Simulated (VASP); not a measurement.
# MnH4 (P-62m) in VASP: single point with PBE

Aim: the single point of MnH4 with PBE.

Everything below comes from runs of VASP 6.6.1. Logs are shortened: lines on timing, memory, paths and dates and some standing lists are left out, and cuts for length are marked.

**1. The cell of the first run**

The structure is hexagonal, space group P-62m (No. 189). The conventional cell has a = 2.662 Å, b = 2.662 Å, c = 5.695 Å, α = 90.00°, β = 90.00°, γ = 120.00°. Within 3.5 Å of Mn (site symmetry -62m) lie 6 Mn at 2.66 Å and 14 H at 2.85 to 3.19 Å. H (site symmetry m2m) has 6 H at 1.22 to 1.44 Å within 1.6 Å. Within 1.6 Å of H (site symmetry -62m) lie 6 H at 1.22 to 1.44 Å.

The cell was generated, and may not be a known phase.

**2. Single point, PBE, collinear spin, ferromagnetic start**

Contents of INCAR:

```
  ALGO = Normal
  EDIFF = 1E-6
  ENCUT = 500
  GGA = PE
  GGA_COMPAT = F
  ISIF = 2
  ISMEAR = 0
  ISPIN = 2
  LASPH = T
  LCHARG = F
  LMAXMIX = 4
  LORBIT = 11
  LREAL = F
  LWAVE = F
  MAGMOM = 4 0 0 0 0
  NBANDS = 20
  NELM = 200
  PREC = Accurate
  SIGMA = 0.15
```

Contents of KPOINTS:

```
k-points
0
Gamma
  4 4 2
```

Contents of POSCAR:

```
MnH4
1.0
    2.6615201267     -0.0000000025      0.0000000000
   -1.3307600612      2.3049440437      0.0000000000
    0.0000000000      0.0000000000      5.6948637666
Mn H
1 4
Direct
    0.0000000000      0.0000000000      0.0000000000
    0.5413328524      0.0000000000      0.5000000000
    0.0000000000      0.5413328524      0.5000000000
    0.4586671476      0.4586671476      0.5000000000
    0.0000000000      0.0000000000      0.5000000000
```

Potentials or basis: VASP PAW PBE potentials, release 64 (Mn_pv, H).

The run is started by

```bash
$ cat potpaw_PBE.64/Mn_pv/POTCAR potpaw_PBE.64/H/POTCAR > POTCAR
$ mpirun -np 1 vasp_std > vasp.out
```

OUTCAR:

```text
EDIFF = 1E-6
   ENCUT = 500
   GGA = PE
   ISIF = 2
   ISMEAR = 0
   ISPIN = 2
   LASPH = T
   LORBIT = 11
   LREAL = F
   NELM = 200
   PREC = Accurate

 ion  position               nearest neighbor table
   1  0.000  0.000  0.000-
   2  0.541  0.000  0.500-
   3  0.000  0.541  0.500-
   4  0.459  0.459  0.500-
   5  0.000  0.000  0.500-

  LATTYP: Found a hexagonal cell.
 ALAT       =     2.6615201267
 C/A-ratio  =     2.1397034384

  Lattice vectors:

 A1 = (   2.6615201267,  -0.0000000025,   0.0000000000)
 A2 = (  -1.3307600612,   2.3049440437,   0.0000000000)
 A3 = (   0.0000000000,   0.0000000000,   5.6948637666)

Analysis of symmetry for initial positions (statically):
=====================================================================
 Subroutine PRICEL returns:
 Original cell was already a primitive cell.

 Routine SETGRP: Setting up the symmetry group for a
 hexagonal supercell.

 Subroutine GETGRP returns: Found 12 space group operations
 (whereof 12 operations were pure point group operations)
 out of a pool of 24 trial point group operations.

The static configuration has the point symmetry D_3h.

Analysis of symmetry for dynamics (positions and initial velocities):
=====================================================================
 Subroutine PRICEL returns:
 Original cell was already a primitive cell.

 Routine SETGRP: Setting up the symmetry group for a
 hexagonal supercell.

 Subroutine GETGRP returns: Found 12 space group operations
 (whereof 12 operations were pure point group operations)
 out of a pool of 24 trial point group operations.

The dynamic configuration has the point symmetry D_3h.

Analysis of structural, dynamic, and magnetic symmetry:
=====================================================================
 Subroutine PRICEL returns:
 Original cell was already a primitive cell.

 Routine SETGRP: Setting up the symmetry group for a
 hexagonal supercell.

 Subroutine GETGRP returns: Found 12 space group operations
 (whereof 12 operations were pure point group operations)
 out of a pool of 24 trial point group operations.

The overall configuration has the point symmetry D_3h.

 Subroutine INISYM returns: Found 12 space group operations
 (whereof 12 operations are pure point group operations),
 and found     1 'primitive' translations

----------------------------------------------------------------------------------------

                                     Primitive cell

  volume of cell :      34.9360

  direct lattice vectors                    reciprocal lattice vectors
     2.661520127 -0.000000003  0.000000000     0.375725132  0.216925006  0.000000000
    -1.330760061  2.304944044  0.000000000     0.000000000  0.433850012  0.000000000
     0.000000000  0.000000000  5.694863767     0.000000000  0.000000000  0.175596826

  length of vectors
     2.661520127  2.661520127  5.694863767     0.433850012  0.433850012  0.175596826

  position of ions in fractional coordinates (direct lattice)
     0.000000000  0.000000000  0.000000000
     0.541332852  0.000000000  0.500000000
     1.000000000  0.541332852  0.500000000
     0.458667148  0.458667148  0.500000000
     0.000000000  0.000000000  0.500000000

  ion indices of the primitive-cell ions
   primitive index   ion index
                 1           1
                 2           2
                 3           3
                 4           4
                 5           5

----------------------------------------------------------------------------------------

 KPOINTS: k-points

Automatic generation of k-mesh.
 Grid dimensions read from file:
 generate k-points for:    4    4    2

 Generating k-lattice:

  Cartesian coordinates                     Fractional coordinates (reciprocal lattice)
     0.093931283  0.054231251  0.000000000     0.250000000 -0.000000000  0.000000000
     0.000000000  0.108462503  0.000000000     0.000000000  0.250000000  0.000000000
     0.000000000  0.000000000  0.087798413     0.000000000  0.000000000  0.500000000

  Length of vectors
     0.108462503  0.108462503  0.087798413

  Shift w.r.t. Gamma in fractional coordinates (k-lattice)
     0.000000000  0.000000000  0.000000000

 Subroutine IBZKPT returns following result:
 ===========================================

 Found      8 irreducible k-points:

 Following reciprocal coordinates:
            Coordinates               Weight
  0.000000  0.000000  0.000000      1.000000
  0.250000 -0.000000  0.000000      6.000000
  0.500000 -0.000000  0.000000      3.000000
  0.250000  0.250000  0.000000      6.000000
  0.000000  0.000000  0.500000      1.000000
  0.250000 -0.000000  0.500000      6.000000
  0.500000 -0.000000  0.500000      3.000000
  0.250000  0.250000  0.500000      6.000000
   k-points           NKPTS =      8   k-points in BZ     NKDIM =      8   number of bands    NBANDS=     20
   number of dos      NEDOS =    301   number of ions     NIONS =      5
   total plane-waves  NPLWV =  16800
   dimension x,y,z NGX =    20 NGY =   20 NGZ =   42
   dimension x,y,z NGXF=    40 NGYF=   40 NGZF=   84
   ions per type =               1   4
   NGX,Y,Z   is equivalent  to a cutoff of  12.49, 12.49, 12.26 a.u.
   NGXF,Y,Z  is equivalent  to a cutoff of  24.99, 24.99, 24.52 a.u.
 SYSTEM =  unknown system
   PREC   = accura    normal or accurate (medium, high low for compatibility)
   ISTART =      0    job   : 0-new  1-cont  2-samecut
   ICHARG =      2    charge: 1-file 2-atom 10-const
   ISPIN  =      2    spin polarized calculation?
   LNONCOLLINEAR =      F non collinear calculations
   LSORBIT =      F    spin-orbit coupling
   LASPH  =      T    aspherical Exc in radial PAW
   ENCUT  =  500.0 eV  36.75 Ry    6.06 a.u.   4.85  4.85 10.38*2*pi/ulx,y,z
   NELM   =    200;   NELMIN=  2; NELMDL= -5     # of ELM steps
   EDIFF  = 0.1E-05   stopping-criterion for ELM
   LREAL  =      F    real-space projection
   EDIFFG = 0.1E-04   stopping-criterion for IOM
   NSW    =      0    number of steps for IOM
   IBRION =     -1    ionic relax: 0-MD 1-quasi-New 2-CG
   NFREE  =      0    steps in history (QN), initial steepest desc. (CG)
   ISIF   =      2    stress and relaxation
   ISYM   =      2    0-nonsym 1-usesym 2-fastsym
   POTIM  = 0.5000    time-step for ionic-motion
   TEBEG  =    0.0;   TEEND  =   0.0 temperature during run
   PSTRESS=    0.0 pullay stress
   NELECT =      17.0000    total number of electrons
   NUPDOWN=      -1.0000    fix difference up-down
   EMIN   =  10.00;   EMAX   =-10.00  energy-range for DOS
   EFERMI =   0.00;   METHOD = LEGACY
   ISMEAR =     0;   SIGMA  =   0.15  broadening in eV -4-tet -1-fermi 0-gaus
   EFERMI_NEDOS =   21; number of points for ismear=-14 and -15
   IALGO  =     38    algorithm
   IMIX   =      4    mixing-type and parameters
     AMIX     =   0.40;   BMIX     =  1.00
     AMIX_MAG =   1.60;   BMIX_MAG =  1.00
  volume/ion in A,a.u.               =       6.99        47.15
  Fermi-wavevector in a.u.,A,eV,Ry     =   1.287656  2.433318 22.559261  1.658059
  Thomas-Fermi vector in A             =   2.419657
   LORBIT       =     11    0 simple, 1 ext, 2 COOP (PROOUT), +10 PAW based schemes
   GGA     = PE    functional components
   LHFCALC =     F    Hartree Fock is set to
   AEXX    =    0.0000 exact exchange contribution
   IVDW    =     0    specifies the selected vdW correction
   LEPSILON=     F    determine dielectric tensor
   LRPA    =     F    only Hartree local field effects (RPA)
 spin polarized calculation
 Gauss-broadening in eV      SIGMA  =   0.15
  energy-cutoff  :      500.00
  volume of cell :       34.94
 maximum number of plane-waves:       909
 NGX is ok and might be reduce to    20
   NGX =  9   NGY =  9   NGZ = 21

 number of electron      16.9999990 magnetization       3.5200822

 Free energy of the ion-electron system (eV)
  ---------------------------------------------------
  ext. energy  EPLUGINS =         0.00000000
  ---------------------------------------------------
  free energy    TOTEN  =       -17.31585462 eV

  energy without entropy =      -17.29182725  energy(sigma->0) =      -17.30384093

 E-fermi :   3.3633     XC(G=0): -10.0461

 val. band max:        3.1680323333   @ k =   0.2500   0.2500   0.0000
 cond. band min:       3.4412553922   @ k =   0.5000  -0.0000   0.5000
 fundamental gap:      0.2732230589
 Fermi energy:         3.3633324795

 spin component 1

 k-point     1 :       0.0000    0.0000    0.0000
  band No.  band energies     occupation
      1     -46.2816      1.00000
      2     -45.6830      1.00000
      3     -45.6830      1.00000
      4     -11.4567      1.00000
      5      -1.9544      1.00000
      6       1.1803      1.00000
[... 12 lines left out ...]
     19      21.1657      0.00000
     20      24.0460      0.00000

 k-point     2 :       0.2500   -0.0000    0.0000
  band No.  band energies     occupation
      1     -46.2636      1.00000
      2     -45.8193      1.00000
      3     -45.7158      1.00000
      4      -9.7287      1.00000
      5      -0.3458      1.00000
      6       0.8648      1.00000
[... 12 lines left out ...]
     19      22.0828      0.00000
     20      24.1057      0.00000
[... 96 lines left out ...]
      2     -45.9538      1.00000
      3     -45.7486      1.00000
      4      -4.7256      1.00000
      5      -4.4068      1.00000
      6      -0.2283      1.00000
[... 12 lines left out ...]
     19      18.8617      0.00000
     20      22.7713      0.00000

 k-point     8 :       0.2500    0.2500    0.5000
  band No.  band energies     occupation
      1     -46.2457      1.00000
      2     -45.9029      1.00000
      3     -45.8003      1.00000
      4      -6.2763      1.00000
      5       0.2118      1.00000
      6       0.5742      1.00000
[... 12 lines left out ...]
     19      18.3557      0.00000
     20      19.7404      0.00000
 Fermi energy:         3.3633324795

 spin component 2

 k-point     1 :       0.0000    0.0000    0.0000
  band No.  band energies     occupation
      1     -42.2973      1.00000
      2     -42.2973      1.00000
      3     -42.2365      1.00000
      4     -11.4601      1.00000
      5      -1.1034      1.00000
      6       2.2893      1.00000
[... 12 lines left out ...]
     19      21.1301      0.00000
     20      23.9250      0.00000

 k-point     2 :       0.2500   -0.0000    0.0000
  band No.  band energies     occupation
      1     -42.4541      1.00000
      2     -42.3344      1.00000
      3     -42.2150      1.00000
      4      -9.7312      1.00000
      5       0.7421      1.00000
      6       2.9048      0.99999
[... 12 lines left out ...]
     19      23.1932      0.00000
     20      24.7558      0.00000
[... 97 lines left out ...]
      3     -42.1936      1.00000
      4      -4.7240      1.00000
      5      -4.4073      1.00000
      6       1.8192      1.00000
[... 12 lines left out ...]
     19      19.7627      0.00000
     20      23.4857      0.00000

 k-point     8 :       0.2500    0.2500    0.5000
  band No.  band energies     occupation
      1     -42.5497      1.00000
      2     -42.4312      1.00000
      3     -42.1937      1.00000
      4      -6.2797      1.00000
      5       0.3505      1.00000
      6       0.6637      1.00000
[... 12 lines left out ...]
     19      19.4655      0.00000
     20      19.9521      0.00000

------------------------ aborting loop because EDIFF is reached ----------------------------------------

  FORCE on cell =-STRESS in cart. coord.  units (eV):
  Direction    XX          YY          ZZ          XY          YZ          ZX
  --------------------------------------------------------------------------------------
  -------------------------------------------------------------------------------------
  Total       -0.1023805     -0.1023805     -0.0256670      0.0000000      0.0000000      0.0000000
  in kB       -4.6952038     -4.6952038     -1.1770948      0.0000000      0.0000000      0.0000000
  external PRESSURE =      -3.5225008 kB  Pullay stress =       0.0000000 kB

 VOLUME and BASIS-vectors are now :
 -----------------------------------------------------------------------------
  energy-cutoff  :      500.00
  volume of cell :       34.94
      direct lattice vectors                 reciprocal lattice vectors
     2.661520127 -0.000000003  0.000000000     0.375725132  0.216925006  0.000000000
    -1.330760061  2.304944044  0.000000000     0.000000000  0.433850012  0.000000000
     0.000000000  0.000000000  5.694863767     0.000000000  0.000000000  0.175596826

 POSITION                                       TOTAL-FORCE (eV/Angst)
 -----------------------------------------------------------------------------------
      0.00000      0.00000      0.00000         0.000000      0.000000     -0.000000
      1.44077     -0.00000      2.84743        -0.061843      0.000000      0.000000
     -0.72038      1.24774      2.84743         0.030921     -0.053558     -0.000000
      0.61038      1.05720      2.84743         0.030921      0.053558     -0.000000
      0.00000      0.00000      2.84743         0.000000     -0.000000     -0.000000
 -----------------------------------------------------------------------------------
    total drift:                                0.000000      0.000000     -0.000000

  FREE ENERGIE OF THE ION-ELECTRON SYSTEM (eV)
  ---------------------------------------------------
  free  energy   TOTEN  =       -17.3158546178 eV

  energy  without entropy=      -17.2918272496  energy(sigma->0) =      -17.30384093

 total charge

# of ion       s       p       d       tot
------------------------------------------
    1        0.365   6.167   4.974  11.506
    2        0.454   0.033   0.000   0.488
    3        0.454   0.033   0.000   0.488
    4        0.454   0.033   0.000   0.488
    5        0.463   0.036   0.000   0.499
--------------------------------------------------
tot          2.191   6.303   4.974  13.468

 magnetization (x)

# of ion       s       p       d       tot
------------------------------------------
    1        0.012  -0.017   3.379   3.374
    2        0.003  -0.000   0.000   0.002
    3        0.003  -0.000   0.000   0.002
    4        0.003  -0.000   0.000   0.002
    5        0.002  -0.000   0.000   0.002
--------------------------------------------------
tot          0.022  -0.018   3.379   3.383
```

Run time: 27 s. Hardware: 1 thread of Intel Xeon 8259CL, shared host; peak memory 0.12 GiB.

What came out:

| Property | Result |
| --- | --- |
| Free energy | -17.3159 eV |
| Pressure | -0.4 GPa |
| Largest force | 0.062 eV/Å |
| Net moment | 3.52 μB per cell |
| Site moments | Mn +3.37; H +0.00 μB |
| Valence electrons inside the program's atomic spheres | Mn 11.51; H 0.49, 0.50 (each value once) |

Forces on the atoms (eV/Å):
```
Mn   0.000  0.000  0.000
H   -0.062  0.000  0.000
H    0.031 -0.054  0.000
H    0.031  0.054  0.000
H    0.000  0.000  0.000
```

Stress tensor (GPa, compression positive):
```
-0.47  0.00  0.00
 0.00 -0.47  0.00
 0.00  0.00 -0.12
```

Caveat: the k points lie up to 0.68 Å⁻¹ apart.
